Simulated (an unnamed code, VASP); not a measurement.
Li2O in VASP and in the unnamed code

The input INCAR:

```
SYSTEM = Li2O
  PREC = Accurate
  ENCUT = 750
  EDIFF = 1E-6
  ISMEAR = 0
  SIGMA = 0.05
  LREAL = .FALSE.
  LASPH = .TRUE.
  NELM = 120
  ALGO = Normal
  ISIF = 2
  LWAVE = .FALSE.
  LCHARG = .FALSE.
  GGA = PE
  NBANDS = 13
  GGA_COMPAT = .FALSE.
```

File KPOINTS:

```
Automatic mesh
0
G
  8 8 8
  0 0 0
```

POSCAR

```
Li2O
1.0
    0.0000000000      2.3129114561      2.3129114561
    2.3129114561      0.0000000000      2.3129114561
    2.3129114561      2.3129114561      0.0000000000
Li O
2 1
Direct
    0.2442496718      0.2557503282      0.2442496718
    0.7442496718      0.7557503282      0.7442496718
    0.0049887215     -0.0049887215      0.0049887215
```

Input for the unnamed code:

```yaml
crystal:
  lattice:
    - [0.0, 2.3129114561, 2.3129114561]
    - [2.3129114561, 0.0, 2.3129114561]
    - [2.3129114561, 2.3129114561, 0.0]
  atoms:
    - { symbol: Li, position: [0.2442496718, 0.2557503282, 0.2442496718] }
    - { symbol: Li, position: [0.7442496718, 0.7557503282, 0.7442496718] }
    - { symbol: O, position: [0.0049887215, -0.0049887215, 0.0049887215] }
basis:
  ecutwfc: 520.0
kpoints:
  mp_grid: { grid: [8, 8, 8] }
hamiltonian:
  xc: pbe
scf:
  occupations: { method: gaussian, width: 0.05 }
output:
  forces: true
  stress: true
  eigenvalues: true
```

Change from the starting cell: mode 5 frozen in at -0.027 Å and mode 6 at +0.000 Å (largest displacements).

Alike in both runs: task single point; functional PBE; k mesh 8 × 8 × 8; occupations gaussian, width 0.05 eV; no spin polarisation.

|  | VASP | unnamed code |
| --- | --- | --- |
| version | VASP 6.6.1 | unnamed code |
| potentials or method | VASP PAW PBE potentials, release 64 (Li_sv, O), cutoff 750 eV | scalar-relativistic, plane waves, PAW |
| valence electrons in the cell | 12 | 12 |

```tsv
	VASP	unnamed code	unnamed code less VASP
gap on the k mesh at the Fermi level (eV)	4.96	4.98	+0.013
least direct gap on the mesh (eV)	5.23	5.23	0.000
pressure (GPa)	-0.2	0.1	+0.32
traceless stress, the component that is largest in VASP (GPa)	-0.07	-0.06	+0.004
rms of the force components (eV/Å)	0.102	0.099	-0.0034
```

Atom by atom the forces differ by 0.003 eV/Å (rms over components).

Cost of the runs:

- unnamed code: 1.5 s of wall time on 1 thread of an Arm Neoverse V2, started by `dft run input.yaml --threads 1 --pin off --max-ram 2048MiB --backend cpu --events-out ev --progress --plain --runs-dir out`.

Each time is that of a single run on a shared host, so it is rough. A time includes anything else that the run computed. The unnamed code was a development build.
